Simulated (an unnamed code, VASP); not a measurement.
SiRu: VASP beside the unnamed code

```xyz
2
Lattice="2.9095 0.0000 0.0000 0.0000 2.9095 0.0000 0.0000 0.0000 2.9095" Properties=species:S:1:pos:R:3 pbc="T T T"
Si    0.0000    0.0000    0.0000
Ru    1.4548    1.4548    1.4548
```

Alike in both runs: functional PBEsol; k mesh 14 × 14 × 14; occupations gaussian, width 0.1 eV; no spin polarisation.

The unnamed code relaxed the structure, and its values are those at the end. VASP's run is a single point on that final structure, the one shown.

```csv
,VASP,unnamed code
version,VASP 6.6.1,unnamed code
potentials or method,"VASP PAW PBE potentials, release 64 (Si, Ru_pv)","scalar-relativistic, plane waves, PAW"
plane-wave cutoff (eV),500,420
valence electrons in the cell,18,20
```

The unnamed code gave:

| Quantity | Value |
| --- | --- |
| gap on the k mesh at the Fermi level (eV) | none |
| pressure (GPa) | 0.0 |

**Question.** Estimate VASP's values.

**Answer.** gap on the k mesh at the Fermi level (eV): none; pressure (GPa): 0.2.

VASP's potentials were made for PBE, not for PBEsol. A gap of «none» marks a metal or a gap that the smearing closes. VASP's potentials hold 18 valence electrons a cell and the unnamed code's 20, so a difference there can come from the potentials and not from the codes.

Cost of the runs:

- unnamed code: 6.2 s of wall time on 1 thread of a virtual AMD Turin (Zen 5), started by `dft run input.yaml --threads 1 --pin off --max-ram 2560MiB --backend cpu --events-out ev --progress --plain --runs-dir out`.

Each time is that of a single run on a shared host, so it is rough. The unnamed code's time covers its whole relaxation, of 4 steps. The unnamed code was a development build. These times show the scale of the cost.
